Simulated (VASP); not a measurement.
Crystal: DyMgF.

```
CELL_PARAMETERS angstrom
3.43537 -0.01701 0.03105
-0.01701 3.45523 0.01943
0.18398 0.11512 20.25720
ATOMIC_POSITIONS crystal
Dy 0.98473 0.51052 0.19146
Dy 0.98980 0.49950 0.68833
Dy 0.49808 0.01505 0.31106
Dy 0.52094 0.00586 0.81043
Mg 0.02657 0.47492 0.44046
Mg 0.99004 0.52638 0.94005
Mg 0.49795 0.00103 0.05475
Mg 0.50321 0.98784 0.56141
F 0.98524 0.99630 0.99675
F 0.00851 0.99928 0.50258
F 0.50964 0.49130 0.00129
F 0.48528 0.49201 0.50143
```

| Property | Result |
| --- | --- |
| Program | VASP 6.6.1 |
| Task | relaxation of cell and atoms |
| Functional | PBE |
| Potentials or basis | VASP PAW PBE potentials, release 64 (Dy_3, Mg, F), 4f in core |
| Cutoff | 600 eV |
| k mesh | 6 × 6 × 1 |
| Occupations | gaussian, width 0.2 eV |
| Spin | no spin polarisation |

At the start: pressure 2.6 GPa; volume 20.03 Å³/atom.

Question: How do energy, volume and symmetry change on relaxing?

Answer: Over 16 steps the energy falls by 23.4 meV/atom and the volume is 20.95 Å³/atom (+4.6 %); space group P1 (No. 1, to 0.1 Å) before, P4/nmm (No. 129, to 0.1 Å).

Step by step:
| step | energy change (eV) | largest force (eV/Å) | pressure (GPa) | volume (Å³) |
| --- | --- | --- | --- | --- |
| 1 | 0.0000 | 0.7306 | 2.64 | 240.42 |
| 2 | -0.2045 | 0.4952 | -0.31 | 252.09 |
| 3 | -0.2074 | 0.4998 | -0.66 | 253.73 |
| 4 | -0.2473 | 0.2962 | -0.23 | 252.16 |
| 5 | -0.2590 | 0.1862 | 0.19 | 250.74 |
| 6 | -0.2685 | 0.1364 | 0.05 | 251.44 |
| 7 | -0.2736 | 0.0838 | -0.14 | 252.45 |
| 8 | -0.2761 | 0.0572 | 0.03 | 251.55 |
| 9 | -0.2765 | 0.0581 | 0.13 | 250.98 |
| 10 | -0.2776 | 0.0557 | -0.03 | 251.54 |
| 11 | -0.2776 | 0.0614 | -0.05 | 251.60 |
| 12 | -0.2784 | 0.0358 | -0.01 | 251.45 |
| 13 | -0.2788 | 0.0368 | 0.04 | 251.25 |
| 14 | -0.2794 | 0.0264 | -0.01 | 251.52 |
| 15 | -0.2797 | 0.0287 | -0.06 | 251.83 |
| 16 | -0.2802 | 0.0244 | 0.02 | 251.44 |

Final structure:
```
Dy Mg F
1.0
     3.48017    0.00096   -0.00086
     0.00104    3.48613   -0.00078
    -0.00525   -0.00476   20.72477
Dy Mg F
4 4 4
Direct
  0.99812 0.50252 0.18866
  0.00256 0.49923 0.68909
  0.49728 0.00166 0.31105
  0.50118 0.00030 0.81110
  0.00205 0.49543 0.44251
  0.99726 0.50345 0.94213
  0.49728 0.00500 0.05738
  0.50440 0.99461 0.55792
  0.99685 0.00389 0.99954
  0.00304 0.99493 0.49999
  0.49747 0.50419 0.00001
  0.50251 0.49480 0.50063
```

Caveat: the run has no spin polarisation.

The PBE cell relaxation behind this (12 atoms in its input) took 34 min (wall time) on one MPI rank of Intel Xeon 6975P-C (Granite Rapids). Launch command: `mpirun -np 1 vasp_std > vasp.out`. The host was shared with other jobs.
